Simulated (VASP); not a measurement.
# Cr (Fddd) in VASP: single point with PBEsol

Aim: the single point of Cr with PBEsol.

Program: VASP 6.6.1. These are calculated values, not measurements. Logs are shortened: lines on timing, memory, paths and dates and some standing lists are left out, and cuts for length are marked.

## (1) The cell of the first run

It takes space group Fddd (No. 70, orthorhombic). Conventional cell: a = 2.327 Å, b = 4.775 Å, c = 7.846 Å, α = 90.00°, β = 90.00°, γ = 90.00°. Within 3.1 Å of Cr (site symmetry 222) lie 14 Cr at 2.33 to 2.88 Å.

## (2) Single point, PBEsol (volume scaled by 0.96)

File INCAR:

```
SYSTEM = Cr
  PREC = Accurate
  ENCUT = 520
  EDIFF = 1E-6
  ISMEAR = -1
  SIGMA = 0.1
  LREAL = .FALSE.
  LASPH = .TRUE.
  NELM = 100
  ALGO = Normal
  ISIF = 2
  LWAVE = .FALSE.
  LCHARG = .FALSE.
  GGA = PS
  NBANDS = 19
```

File KPOINTS:

```
Automatic mesh
0
G
  17 17 9
  0 0 0
```

File POSCAR:

```
Cr
1.0
   -1.6882762234      1.6882475114      1.1634495881
    1.6882475114     -1.6882762234      1.1634495881
    2.7739484750      2.7739484750     -1.1635021742
Cr
2
Direct
    0.9999940899      0.0000059101      0.0000000000
    0.7500059101      0.2499940899      0.5000000000
```

Potentials or basis: VASP PAW PBE potentials, release 64 (Cr_pv).

The run is started by

```bash
$ cat potpaw_PBE.64/Cr_pv/POTCAR > POTCAR
$ mpirun -np 1 vasp_std > vasp.out
```

OUTCAR:

```text
SYSTEM = Cr
   PREC = Accurate
   ENCUT = 520
   EDIFF = 1E-6
   ISMEAR = -1
   LREAL = .FALSE.
   LASPH = .TRUE.
   NELM = 100
   ISIF = 2
   GGA = PS

 ion  position               nearest neighbor table
   1  1.000  0.000  0.000-   2 2.37   2 2.37   2 2.37   2 2.37   2 2.88   2 2.88   2 2.88   2 2.88

   2  0.750  0.250  0.500-   1 2.37   1 2.37   1 2.37   1 2.37   1 2.88   1 2.88   1 2.88   1 2.88

  Warning from LATTYP: Got some problem with cell dimensions!
  Tried to take original basis but could not verify dimensions!
  LATTYP: Found a base centered monoclinic cell.
 ALAT       =     2.3268991766
 B/A-ratio  =     2.0521411961
 C/A-ratio  =     1.7584737348
 COS(beta)  =    -0.2843079037

  Lattice vectors:

 A1 = (   1.6882762234,  -1.6882475114,  -1.1634495881)
 A2 = (  -1.6882475114,   1.6882762234,  -1.1634495881)
 A3 = (   2.7739197630,   2.7739197630,   1.1633970020)

Analysis of symmetry for initial positions (statically):
=====================================================================
 Subroutine PRICEL returns:
 Original cell was already a primitive cell.

 Routine SETGRP: Setting up the symmetry group for a
 base centered monoclinic supercell.

 Subroutine GETGRP returns: Found  4 space group operations
 (whereof  2 operations were pure point group operations)
 out of a pool of  4 trial point group operations.

The static configuration has the point symmetry C_2 .
 The point group associated with its full space group is C_2h.

Analysis of symmetry for dynamics (positions and initial velocities):
=====================================================================
 Subroutine PRICEL returns:
 Original cell was already a primitive cell.

 Routine SETGRP: Setting up the symmetry group for a
 base centered monoclinic supercell.

 Subroutine GETGRP returns: Found  4 space group operations
 (whereof  2 operations were pure point group operations)
 out of a pool of  4 trial point group operations.

The dynamic configuration has the point symmetry C_2 .
 The point group associated with its full space group is C_2h.

 Subroutine INISYM returns: Found  4 space group operations
 (whereof  2 operations are pure point group operations),
 and found     1 'primitive' translations

----------------------------------------------------------------------------------------

                                     Primitive cell

  volume of cell :      21.7943

  direct lattice vectors                    reciprocal lattice vectors
    -1.688276223  1.688247511  1.163449588    -0.057952512  0.238210073  0.429758705
     1.688247511 -1.688276223  1.163449588     0.238210073 -0.057952512  0.429758705
     2.773948475  2.773948475 -1.163502174     0.180249414  0.180249414  0.000004448

  length of vectors
     2.655950152  2.655950152  4.091859919     0.494767700  0.494767700  0.254911166

  position of ions in fractional coordinates (direct lattice)
     0.999994090  0.000005910  1.000000000
     0.750005910  0.249994090  0.500000000

  ion indices of the primitive-cell ions
   primitive index   ion index
                 1           1
                 2           2

----------------------------------------------------------------------------------------

 KPOINTS: Automatic mesh

Automatic generation of k-mesh.
 Grid dimensions read from file:
 generate k-points for:   17   17    9

 Generating k-lattice:

  Cartesian coordinates                     Fractional coordinates (reciprocal lattice)
    -0.003408971  0.014012357  0.025279924     0.058823529  0.000000000 -0.000000000
     0.014012357 -0.003408971  0.025279924     0.000000000  0.058823529 -0.000000000
     0.020027713  0.020027713  0.000000494     0.000000000  0.000000000  0.111111111

  Length of vectors
     0.029103982  0.029103982  0.028323463

  Shift w.r.t. Gamma in fractional coordinates (k-lattice)
     0.000000000  0.000000000  0.000000000

 Subroutine IBZKPT returns following result:
 ===========================================

 Found    693 irreducible k-points:

 Following reciprocal coordinates:
            Coordinates               Weight
  0.000000  0.000000  0.000000      1.000000
  0.058824 -0.000000 -0.000000      4.000000
  0.117647 -0.000000 -0.000000      4.000000
  0.176471 -0.000000 -0.000000      4.000000
  0.235294 -0.000000 -0.000000      4.000000
  0.294118  0.000000  0.000000      4.000000
[... 16 lines left out ...]
 -0.176471  0.058824  0.000000      4.000000
 -0.117647  0.058824  0.000000      4.000000
 [... further k-points ...]
   k-points           NKPTS =    693   k-points in BZ     NKDIM =    693   number of bands    NBANDS=     19
   number of dos      NEDOS =    301   number of ions     NIONS =      2
   total plane-waves  NPLWV =  12000
   dimension x,y,z NGX =    20 NGY =   20 NGZ =   30
   dimension x,y,z NGXF=    40 NGYF=   40 NGZF=   60
   ions per type =               2
   NGX,Y,Z   is equivalent  to a cutoff of  12.52, 12.52, 12.19 a.u.
   NGXF,Y,Z  is equivalent  to a cutoff of  25.04, 25.04, 24.38 a.u.
 SYSTEM =  Cr
   PREC   = accura    normal or accurate (medium, high low for compatibility)
   ISTART =      0    job   : 0-new  1-cont  2-samecut
   ICHARG =      2    charge: 1-file 2-atom 10-const
   ISPIN  =      1    spin polarized calculation?
   LNONCOLLINEAR =      F non collinear calculations
   LSORBIT =      F    spin-orbit coupling
   LASPH  =      T    aspherical Exc in radial PAW
   ENCUT  =  520.0 eV  38.22 Ry    6.18 a.u.   4.94  4.94  7.61*2*pi/ulx,y,z
   NELM   =    100;   NELMIN=  2; NELMDL= -5     # of ELM steps
   EDIFF  = 0.1E-05   stopping-criterion for ELM
   LREAL  =      F    real-space projection
   EDIFFG = 0.1E-04   stopping-criterion for IOM
   NSW    =      0    number of steps for IOM
   IBRION =     -1    ionic relax: 0-MD 1-quasi-New 2-CG
   NFREE  =      0    steps in history (QN), initial steepest desc. (CG)
   ISIF   =      2    stress and relaxation
   ISYM   =      2    0-nonsym 1-usesym 2-fastsym
   POTIM  = 0.5000    time-step for ionic-motion
   TEBEG  =    0.0;   TEEND  =   0.0 temperature during run
   PSTRESS=    0.0 pullay stress
   NELECT =      24.0000    total number of electrons
   NUPDOWN=      -1.0000    fix difference up-down
   EMIN   =  10.00;   EMAX   =-10.00  energy-range for DOS
   EFERMI =   0.00;   METHOD = LEGACY
   ISMEAR =    -1;   SIGMA  =   0.10  broadening in eV -4-tet -1-fermi 0-gaus
   EFERMI_NEDOS =   21; number of points for ismear=-14 and -15
   IALGO  =     38    algorithm
   IMIX   =      4    mixing-type and parameters
     AMIX     =   0.40;   BMIX     =  1.00
     AMIX_MAG =   1.60;   BMIX_MAG =  1.00
  volume/ion in A,a.u.               =      10.90        73.54
  Fermi-wavevector in a.u.,A,eV,Ry     =   1.690561  3.194696 38.885384  2.857995
  Thomas-Fermi vector in A             =   2.772485
   LORBIT       =      0    0 simple, 1 ext, 2 COOP (PROOUT), +10 PAW based schemes
   GGA     = PS    functional components
   LHFCALC =     F    Hartree Fock is set to
   AEXX    =    0.0000 exact exchange contribution
   IVDW    =     0    specifies the selected vdW correction
   LEPSILON=     F    determine dielectric tensor
   LRPA    =     F    only Hartree local field effects (RPA)
 non-spin polarized calculation
  energy-cutoff  :      520.00
  volume of cell :       21.79
 maximum number of plane-waves:       606
   NGX =  9   NGY =  9   NGZ = 15

 number of electron      23.9999990 magnetization

 Free energy of the ion-electron system (eV)
  ---------------------------------------------------
  ext. energy  EPLUGINS =         0.00000000
  ---------------------------------------------------
  free energy    TOTEN  =       -20.08175240 eV

  energy without entropy =      -20.02619121  energy(sigma->0) =      -20.05397180

 E-fermi :  11.5246     XC(G=0): -14.1577

 val. band max:       11.5237850570   @ k =  -0.1765   0.0000   0.3333
 cond. band min:      11.5257850140   @ k =  -0.4706   0.4706   0.3333
 fundamental gap:      0.0019999570
 Fermi energy:        11.5245518914

 k-point     1 :       0.0000    0.0000    0.0000
  band No.  band energies     occupation
      1     -31.9091      2.00000
      2     -31.1550      2.00000
      3     -30.8302      2.00000
      4     -30.7027      2.00000
      5     -30.6969      2.00000
      6     -30.6285      2.00000
[... 11 lines left out ...]
     18      14.4793      0.00000
     19      18.9350      0.00000

 k-point     2 :       0.0588   -0.0000   -0.0000
  band No.  band energies     occupation
      1     -31.8947      2.00000
      2     -31.1584      2.00000
      3     -30.8381      2.00000
      4     -30.7391      2.00000
      5     -30.7361      2.00000
      6     -30.6306      2.00000
[... 11 lines left out ...]
     18      14.7856      0.00000
     19      18.9359      0.00000

 k-point     3 :       0.1176   -0.0000   -0.0000
  band No.  band energies     occupation
      1     -31.8537      2.00000
      2     -31.1688      2.00000
      3     -30.8859      2.00000
      4     -30.8426      2.00000
      5     -30.8194      2.00000
      6     -30.6390      2.00000
[... 11 lines left out ...]
     18      15.8373      0.00000
     19      18.9349      0.00000

 k-point     4 :       0.1765   -0.0000   -0.0000
  band No.  band energies     occupation
      1     -31.7923      2.00000
      2     -31.1906      2.00000
      3     -31.0369      2.00000
      4     -30.9932      2.00000
      5     -30.8605      2.00000
      6     -30.6532      2.00000
[... 11 lines left out ...]
     18      16.9480      0.00000
     19      18.9356      0.00000

 k-point     5 :       0.2353   -0.0000   -0.0000
  band No.  band energies     occupation
      1     -31.7223      2.00000
      2     -31.2899      2.00000
      3     -31.1818      2.00000
      4     -31.1414      2.00000
      5     -30.8952      2.00000
      6     -30.6713      2.00000
[... 11 lines left out ...]
     18      17.8753      0.00000
     19      18.9362      0.00000

 k-point     6 :       0.2941    0.0000    0.0000
  band No.  band energies     occupation
      1     -31.6684      2.00000
      2     -31.4838      2.00000
      3     -31.3375      2.00000
      4     -31.1679      2.00000
      5     -30.9332      2.00000
      6     -30.6918      2.00000
[... 11 lines left out ...]
     18      18.5321      0.00000
     19      18.9391      0.00000

 k-point     7 :       0.3529    0.0000   -0.0000
  band No.  band energies     occupation
      1     -31.7044      2.00000
      2     -31.6388      2.00000
      3     -31.4267      2.00000
      4     -31.1622      2.00000
      5     -30.9732      2.00000
      6     -30.7131      2.00000
[... 11 lines left out ...]
     18      18.9100      0.00000
     19      18.9422      0.00000

 k-point     8 :       0.4118    0.0000    0.0000
  band No.  band energies     occupation
      1     -31.8256      2.00000
      2     -31.7278      2.00000
      3     -31.4306      2.00000
      4     -31.1373      2.00000
      5     -31.0140      2.00000
      6     -30.7320      2.00000
[... 256 lines left out ...]
 k-point    20 :      -0.3529    0.0588    0.0000
  band No.  band energies     occupation
      1     -31.6568      2.00000
      2     -31.5090      2.00000
      3     -31.3315      2.00000
      4     -31.1809      2.00000
      5     -30.9903      2.00000
      6     -30.7187      2.00000
[... 11 lines left out ...]
     18      18.9232      0.00000
     19      18.9369      0.00000

 k-point    21 :      -0.2941    0.0588    0.0000
  band No.  band energies     occupation
      1     -31.6905      2.00000
      2     -31.3316      2.00000
      3     -31.1967      2.00000
      4     -31.1579      2.00000
      5     -30.9436      2.00000
      6     -30.6973      2.00000
[... 11 lines left out ...]
     18      18.4972      0.00000
     19      18.9372      0.00000

 k-point    22 :      -0.2353    0.0588    0.0000
  band No.  band energies     occupation
      1     -31.7559      2.00000
      2     -31.2350      2.00000
      3     -31.0805      2.00000
      4     -31.0019      2.00000
      5     -30.8917      2.00000
      6     -30.6750      2.00000
[... 11 lines left out ...]
     18      17.6878      0.00000
     19      18.9360      0.00000

 k-point    23 :      -0.1765    0.0588    0.0000
  band No.  band energies     occupation
      1     -31.8213      2.00000
      2     -31.2076      2.00000
      3     -30.9484      2.00000
      4     -30.8546      2.00000
      5     -30.8223      2.00000
      6     -30.6533      2.00000
[... 11 lines left out ...]
     18      16.6934      0.00000
     19      18.9355      0.00000

 k-point    24 :      -0.1176    0.0588    0.0000
  band No.  band energies     occupation
      1     -31.8712      2.00000
      2     -31.1871      2.00000
      3     -30.8819      2.00000
      4     -30.7560      2.00000
      5     -30.7371      2.00000
      6     -30.6353      2.00000
[... 11 lines left out ...]
     18      15.7300      0.00000
     19      18.9345      0.00000

 [... further k-points ...]
[... 5 lines left out ...]
  --------------------------------------------------------------------------------------
  -------------------------------------------------------------------------------------
  Total        1.5447196      1.5447196      1.5463730      0.0246255      0.0004773      0.0004773
  in kB      113.5577370    113.5577370    113.6792804      1.8103084      0.0350871      0.0350902
  external PRESSURE =     113.5982515 kB  Pullay stress =       0.0000000 kB

 VOLUME and BASIS-vectors are now :
 -----------------------------------------------------------------------------
  energy-cutoff  :      520.00
  volume of cell :       21.79
      direct lattice vectors                 reciprocal lattice vectors
    -1.688276223  1.688247511  1.163449588    -0.057952512  0.238210073  0.429758705
     1.688247511 -1.688276223  1.163449588     0.238210073 -0.057952512  0.429758705
     2.773948475  2.773948475 -1.163502174     0.180249414  0.180249414  0.000004448

 POSITION                                       TOTAL-FORCE (eV/Angst)
 -----------------------------------------------------------------------------------
     -1.68826      1.68823      1.16345         0.000682     -0.000682     -0.000000
      0.54281      2.23111      0.58170        -0.000682      0.000682      0.000000
 -----------------------------------------------------------------------------------
    total drift:                               -0.000000      0.000000     -0.000000

  FREE ENERGIE OF THE ION-ELECTRON SYSTEM (eV)
  ---------------------------------------------------
  free  energy   TOTEN  =       -20.0817523968 eV

  energy  without entropy=      -20.0261912113  energy(sigma->0) =      -20.05397180
```

It took 2.8 min on 1 thread of AMD EPYC 9R14 (Zen 4), shared host; peak memory 0.29 GiB.

Results:

| Property | Result |
| --- | --- |
| Free energy | -20.0818 eV |
| Pressure | 11.4 GPa |
| Band gap on the k mesh | zero (band 12 reaches 12.19 eV, above the bottom of band 13 at 11.20 eV) |

Caveat: the PAW data sets were made with another functional, which shifts forces and pressure a little; the run has no spin polarisation. Spin polarisation is off, so any magnetic state and its effect on volume and gap are missing.
